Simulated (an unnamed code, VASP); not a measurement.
## One calculation of Gd, two programs

The input INCAR:

```
SYSTEM = Gd
ALGO = Normal
EDIFF = 1E-6
ENCUT = 600
GGA = PE
GGA_COMPAT = .False.
ISIF = 2
ISMEAR = 0
ISPIN = 2
LASPH = .True.
LCHARG = .True.
LELF = .True.
LMAXMIX = 6
LORBIT = 11
LREAL = .False.
LVHAR = .True.
LWAVE = .False.
MAGMOM = 7 7
NBANDS = 29
NELM = 200
PREC = Accurate
SIGMA = 0.027000000000000003
```

Contents of KPOINTS:

```
k-points
0
Gamma
  8 8 5
  0 0 0
```

POSCAR

```
Gd
1.0
    3.6360000000      0.0000000000      0.0000000000
   -1.8180000000      3.1488683682      0.0000000000
    0.0000000000      0.0000000000      5.7826000000
Gd
2
Direct
    0.6666666667      0.3333333333      0.7500000000
    0.3333333333      0.6666666667      0.2500000000
```

Contents of input.yaml:

```yaml
crystal:
  lattice:
    - [3.636, 0.0, 0.0]
    - [-1.818, 3.1488683682, 0.0]
    - [0.0, 0.0, 5.7826]
  atoms:
    - { symbol: Gd, position: [0.6666666667, 0.3333333333, 0.75], spin: 7.0 }
    - { symbol: Gd, position: [0.3333333333, 0.6666666667, 0.25], spin: 7.0 }
kpoints:
  mp_grid: { grid: [8, 8, 5] }
scf:
  occupations: { method: gaussian, width: 0.027 }
hamiltonian:
  xc: pbe
  pseudopotentials: { kind: all_electron, lapw: { basis_error: 0.001 } }
magnetization:
  spin_polarized: true
output:
  forces: true
  stress: true
  eigenvalues: true
```

Alike in both runs: task single point; functional PBE; k mesh 8 × 8 × 5; occupations gaussian, width 0.027 eV; collinear spin.

|  | VASP | unnamed code |
| --- | --- | --- |
| version | VASP 6.6.1 | unnamed code |
| potentials or method | VASP PAW PBE potentials, release 64 (Gd), cutoff 600 eV | all-electron LAPW, scalar-relativistic |

|  | VASP | unnamed code | unnamed code less VASP |
| --- | --- | --- | --- |
| gap on the k mesh at the Fermi level (eV) | none | none | - |
| pressure (GPa) | 0.5 | 0.6 | +0.12 |
| traceless stress, the component that is largest in VASP (GPa) | 0.23 | 0.25 | +0.023 |
| net moment per atom (μB) | 7.60 | 7.60 | -0.001 |
| size of the moment on the site where the two differ most (μB) | 6.99 | 7.45 | +0.463 |

Site moments also hang on the region over which each program counts them. A gap of «none» marks a metal or a gap that the smearing closes. The unnamed code ran all-electron here, and VASP with PAW potentials.

Spin-orbit coupling is off throughout. Noted on the unnamed code's run: the open f shell may have settled in a state that isn't the lowest.

Cost of the runs:

- unnamed code: 20 s of wall time on 2 threads of an Arm Neoverse V1, started by `dft run input.yaml --threads 2 --pin off --max-ram 6144MiB --backend cpu --events-out ev --progress --plain --runs-dir out`.

Each run was timed once on a host shared with other jobs, which can slow it. A time includes anything else that the run computed. The unnamed code was a development build.
